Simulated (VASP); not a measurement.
# B in VASP: further runs, part 2 of 3

VASP 6.6.1.

### 3 Single point, PBE

This run uses another cell than the first one, of 6.89 Å³/atom.

INCAR reads:

```
PREC     = Accurate       # precision mode
ENCUT    = 500            # plane-wave cutoff, eV
EDIFF    = 1E-6           # SCF threshold, eV
ISMEAR   = 0              # smearing method
SIGMA    = 0.1            # smearing width, eV
LREAL    = False          # projectors in reciprocal space
LASPH    = True           # aspherical terms in the spheres
NELM     = 120            # most SCF steps
ALGO     = Normal         # electronic algorithm
ISIF     = 2              # what is computed and relaxed
LWAVE    = False          # write WAVECAR
LCHARG   = False          # write CHGCAR
GGA      = PE             # functional
NBANDS   = 18             # bands
GGA_COMPAT= False
```

KPOINTS reads:

```
regular mesh
0
Gamma
  12 12 8
```

POSCAR reads:

```
B
1.0
    2.9580544915      0.0000000000      0.0000000000
   -1.4790272457      2.5617503354      0.0000000000
    0.0000000000      0.0000000000      5.4555253267
B
6
Direct
    0.3333333333      0.6666666667      0.0951640526
    0.6666666667      0.3333333333      0.5951640526
    0.3333333333      0.6666666667      0.4048359474
    0.6666666667      0.3333333333      0.9048359474
    0.0000000000      0.0000000000      0.5000000000
    0.0000000000      0.0000000000      0.0000000000
```

Potentials or basis: VASP PAW PBE potentials, release 64 (B).

Command:

```bash
$ cat potpaw_PBE.64/B/POTCAR > POTCAR
$ mpirun -np 1 vasp_std > vasp.out
```

OUTCAR:

```text
PREC = Accurate
   ENCUT = 500
   EDIFF = 1E-6
   ISMEAR = 0
   LREAL = False
   LASPH = True
   NELM = 120
   ISIF = 2
   GGA = PE

 ion  position               nearest neighbor table
   1  0.333  0.667  0.095-   3 1.69   6 1.79   6 1.79   6 1.79   4 2.00   4 2.00   4 2.00
   2  0.667  0.333  0.595-   4 1.69   5 1.79   5 1.79   5 1.79   3 2.00   3 2.00   3 2.00
   3  0.333  0.667  0.405-   1 1.69   5 1.79   5 1.79   5 1.79   2 2.00   2 2.00   2 2.00
   4  0.667  0.333  0.905-   2 1.69   6 1.79   6 1.79   6 1.79   1 2.00   1 2.00   1 2.00
   5  0.000  0.000  0.500-   2 1.79   3 1.79   3 1.79   2 1.79   2 1.79   3 1.79
   6  0.000  0.000  0.000-   1 1.79   4 1.79   1 1.79   4 1.79   4 1.79   1 1.79

  LATTYP: Found a hexagonal cell.
 ALAT       =     2.9580544915
 C/A-ratio  =     1.8442950738

  Lattice vectors:

 A1 = (   2.9580544915,   0.0000000000,   0.0000000000)
 A2 = (  -1.4790272457,   2.5617503354,   0.0000000000)
 A3 = (   0.0000000000,   0.0000000000,   5.4555253267)

Analysis of symmetry for initial positions (statically):
=====================================================================
 Subroutine PRICEL returns:
 Original cell was already a primitive cell.

 Routine SETGRP: Setting up the symmetry group for a
 hexagonal supercell.

 Subroutine GETGRP returns: Found 24 space group operations
 (whereof 12 operations were pure point group operations)
 out of a pool of 24 trial point group operations.

The static configuration has the point symmetry D_3d.
 The point group associated with its full space group is D_6h.

Analysis of symmetry for dynamics (positions and initial velocities):
=====================================================================
 Subroutine PRICEL returns:
 Original cell was already a primitive cell.

 Routine SETGRP: Setting up the symmetry group for a
 hexagonal supercell.

 Subroutine GETGRP returns: Found 24 space group operations
 (whereof 12 operations were pure point group operations)
 out of a pool of 24 trial point group operations.

The dynamic configuration has the point symmetry D_3d.
 The point group associated with its full space group is D_6h.

 Subroutine INISYM returns: Found 24 space group operations
 (whereof 12 operations are pure point group operations),
 and found     1 'primitive' translations

----------------------------------------------------------------------------------------

                                     Primitive cell

  volume of cell :      41.3409

  direct lattice vectors                    reciprocal lattice vectors
     2.958054491  0.000000000  0.000000000     0.338060033  0.195179051  0.000000000
    -1.479027246  2.561750335  0.000000000     0.000000000  0.390358102  0.000000000
     0.000000000  0.000000000  5.455525327     0.000000000  0.000000000  0.183300405

  length of vectors
     2.958054491  2.958054491  5.455525327     0.390358102  0.390358102  0.183300405

  position of ions in fractional coordinates (direct lattice)
     0.333333333  0.666666667  0.095164053
     0.666666667  0.333333333  0.595164053
     0.333333333  0.666666667  0.404835947
     0.666666667  0.333333333  0.904835947
     0.000000000  0.000000000  0.500000000
     0.000000000  0.000000000  0.000000000

  ion indices of the primitive-cell ions
   primitive index   ion index
                 1           1
                 2           2
                 3           3
                 4           4
                 5           5
                 6           6
[... 30 lines left out ...]
  0.083333  0.000000  0.000000      6.000000
  0.166667  0.000000  0.000000      6.000000
  0.250000 -0.000000  0.000000      6.000000
  0.333333  0.000000  0.000000      6.000000
  0.416667 -0.000000  0.000000      6.000000
[... 16 lines left out ...]
  0.250000 -0.000000  0.125000     12.000000
  0.333333  0.000000  0.125000     12.000000
 [... further k-points ...]
   k-points           NKPTS =     95   k-points in BZ     NKDIM =     95   number of bands    NBANDS=     18
   number of dos      NEDOS =    301   number of ions     NIONS =      6
   total plane-waves  NPLWV =  23040
   dimension x,y,z NGX =    24 NGY =   24 NGZ =   40
   dimension x,y,z NGXF=    48 NGYF=   48 NGZF=   80
   ions per type =               6
   NGX,Y,Z   is equivalent  to a cutoff of  13.49, 13.49, 12.19 a.u.
   NGXF,Y,Z  is equivalent  to a cutoff of  26.98, 26.98, 24.38 a.u.
 SYSTEM =  unknown system
   PREC   = accura    normal or accurate (medium, high low for compatibility)
   ISTART =      0    job   : 0-new  1-cont  2-samecut
   ICHARG =      2    charge: 1-file 2-atom 10-const
   ISPIN  =      1    spin polarized calculation?
   LNONCOLLINEAR =      F non collinear calculations
   LSORBIT =      F    spin-orbit coupling
   LASPH  =      T    aspherical Exc in radial PAW
   ENCUT  =  500.0 eV  36.75 Ry    6.06 a.u.   5.39  5.39  9.95*2*pi/ulx,y,z
   NELM   =    120;   NELMIN=  2; NELMDL= -5     # of ELM steps
   EDIFF  = 0.1E-05   stopping-criterion for ELM
   LREAL  =      F    real-space projection
   EDIFFG = 0.1E-04   stopping-criterion for IOM
   NSW    =      0    number of steps for IOM
   IBRION =     -1    ionic relax: 0-MD 1-quasi-New 2-CG
   NFREE  =      0    steps in history (QN), initial steepest desc. (CG)
   ISIF   =      2    stress and relaxation
   ISYM   =      2    0-nonsym 1-usesym 2-fastsym
   POTIM  = 0.5000    time-step for ionic-motion
   TEBEG  =    0.0;   TEEND  =   0.0 temperature during run
   PSTRESS=    0.0 pullay stress
   NELECT =      18.0000    total number of electrons
   NUPDOWN=      -1.0000    fix difference up-down
   EMIN   =  10.00;   EMAX   =-10.00  energy-range for DOS
   EFERMI =   0.00;   METHOD = LEGACY
   ISMEAR =     0;   SIGMA  =   0.10  broadening in eV -4-tet -1-fermi 0-gaus
   EFERMI_NEDOS =   21; number of points for ismear=-14 and -15
   IALGO  =     38    algorithm
   IMIX   =      4    mixing-type and parameters
     AMIX     =   0.40;   BMIX     =  1.00
     AMIX_MAG =   1.60;   BMIX_MAG =  1.00
  volume/ion in A,a.u.               =       6.89        46.50
  Fermi-wavevector in a.u.,A,eV,Ry     =   1.240812  2.344794 20.947710  1.539613
  Thomas-Fermi vector in A             =   2.375236
   LORBIT       =      0    0 simple, 1 ext, 2 COOP (PROOUT), +10 PAW based schemes
   GGA     = PE    functional components
   LHFCALC =     F    Hartree Fock is set to
   AEXX    =    0.0000 exact exchange contribution
   IVDW    =     0    specifies the selected vdW correction
   LEPSILON=     F    determine dielectric tensor
   LRPA    =     F    only Hartree local field effects (RPA)
 non-spin polarized calculation
 Gauss-broadening in eV      SIGMA  =   0.10
  energy-cutoff  :      500.00
  volume of cell :       41.34
 maximum number of plane-waves:      1082
 NGX is ok and might be reduce to    24
   NGX = 11   NGY = 11   NGZ = 19

 number of electron      18.0000000 magnetization

 Free energy of the ion-electron system (eV)
  ---------------------------------------------------
  ext. energy  EPLUGINS =         0.00000000
  ---------------------------------------------------
  free energy    TOTEN  =       -37.75475758 eV

  energy without entropy =      -37.74809359  energy(sigma->0) =      -37.75142558

 E-fermi :   7.8472     XC(G=0): -11.9674

 val. band max:        7.8442796566   @ k =   0.2500   0.1667   0.5000
 cond. band min:       7.8520050323   @ k =   0.1667   0.0833   0.1250
 fundamental gap:      0.0077253757
 Fermi energy:         7.8471624255

 k-point     1 :       0.0000    0.0000    0.0000
  band No.  band energies     occupation
      1      -9.2641      2.00000
      2      -6.6642      2.00000
      3      -3.3498      2.00000
      4       4.9603      2.00000
      5       5.6214      2.00000
      6       5.6214      2.00000
[... 481 lines left out ...]
      5       0.3796      2.00000
      6       1.7938      2.00000
[... 10 lines left out ...]
     17      18.1448      0.00000
     18      19.1235      0.00000

 [... further k-points ...]
[... 5 lines left out ...]
  --------------------------------------------------------------------------------------
  -------------------------------------------------------------------------------------
  Total       -0.0016565     -0.0016565      0.0041961     -0.0000000      0.0000000      0.0000000
  in kB       -0.0641981     -0.0641981      0.1626226     -0.0000000      0.0000000      0.0000000
  external PRESSURE =       0.0114088 kB  Pullay stress =       0.0000000 kB

 VOLUME and BASIS-vectors are now :
 -----------------------------------------------------------------------------
  energy-cutoff  :      500.00
  volume of cell :       41.34
      direct lattice vectors                 reciprocal lattice vectors
     2.958054491  0.000000000  0.000000000     0.338060033  0.195179051  0.000000000
    -1.479027246  2.561750335  0.000000000     0.000000000  0.390358102  0.000000000
     0.000000000  0.000000000  5.455525327     0.000000000  0.000000000  0.183300405

 POSITION                                       TOTAL-FORCE (eV/Angst)
 -----------------------------------------------------------------------------------
     -0.00000      1.70783      0.51917         0.000000     -0.000000     -0.007575
      1.47903      0.85392      3.24693        -0.000000      0.000000     -0.007575
     -0.00000      1.70783      2.20859         0.000000     -0.000000      0.007575
      1.47903      0.85392      4.93636        -0.000000      0.000000      0.007575
      0.00000      0.00000      2.72776         0.000000      0.000000      0.000000
      0.00000      0.00000      0.00000         0.000000      0.000000      0.000000
 -----------------------------------------------------------------------------------
    total drift:                                0.000000     -0.000000      0.000000

  FREE ENERGIE OF THE ION-ELECTRON SYSTEM (eV)
  ---------------------------------------------------
  free  energy   TOTEN  =       -37.7547575812 eV

  energy  without entropy=      -37.7480935874  energy(sigma->0) =      -37.75142558
```

It took 68 s on 1 thread of Intel Xeon 8259CL, shared host; peak memory 0.18 GiB.

What came out:

```yaml
Free_energy: -37.7548 eV
Pressure: 0.0 GPa
Largest_force: 0.008 eV/Å
Band_gap_on_the_k_mesh: zero (bands 9 and 10 overlap by 2.76 eV)
```

Forces in eV/Å, atoms in the order of the input:
```
B    0.000  0.000 -0.008
B    0.000  0.000 -0.008
B    0.000  0.000  0.008
B    0.000  0.000  0.008
B    0.000  0.000  0.000
B    0.000  0.000  0.000
```

### 4 Single point, PBE

This run uses another cell than the first one, of 6.89 Å³/atom.

INCAR reads:

```
SYSTEM = B
PREC = Accurate
ENCUT = 500
EDIFF = 1E-6
ISMEAR = 0
SIGMA = 0.1
LREAL = .FALSE.
LASPH = .TRUE.
NELM = 120
ALGO = Normal
ISIF = 2
LWAVE = .FALSE.
LCHARG = .TRUE.
GGA = PE
LELF = .TRUE.
LVHAR = .TRUE.
NBANDS = 18
GGA_COMPAT = .FALSE.
```

KPOINTS reads:

```
Automatic mesh
0
G
  12 12 8
  0 0 0
```

POSCAR is that of step 3.

Command:

```bash
$ cat potpaw_PBE.64/B/POTCAR > POTCAR
$ mpirun -np 1 vasp_std > vasp.out
```

Wall time 74 s (1 thread of Intel Xeon 8259CL, shared host); peak memory 0.18 GiB.

Results (log left out):

```yaml
Free_energy: -37.7548 eV
Pressure: 0.0 GPa
Largest_force: 0.008 eV/Å
Band_gap_on_the_k_mesh: zero (bands 9 and 10 overlap by 2.76 eV)
```

Forces on the atoms (eV/Å):
```
B    0.000  0.000 -0.008
B    0.000  0.000 -0.008
B    0.000  0.000  0.008
B    0.000  0.000  0.008
B    0.000  0.000  0.000
B    0.000  0.000  0.000
```

Levels at points of the mesh, in eV from the Fermi level:
| k point | band 7 | band 8 | band 9 | band 10 | band 11 | band 12 |
| --- | --- | --- | --- | --- | --- | --- |
| (0.00, 0.00, 0.00) | -1.25 | -1.25 | -0.68 | -0.68 | -0.01 | 1.22 |
| (0.50, 0.00, 0.00) | -6.67 | -4.91 | -0.66 | 0.98 | 1.90 | 2.98 |
| (0.00, 0.00, 0.50) | -1.78 | -1.78 | 0.11 | 0.11 | 0.11 | 0.11 |
| (0.50, 0.00, 0.50) | -5.00 | -5.00 | -1.50 | -1.50 | 2.04 | 2.04 |

(Continued in part 3 of 3.)

The gap in the log of VASP goes by the Fermi energy; the results here count the filled bands.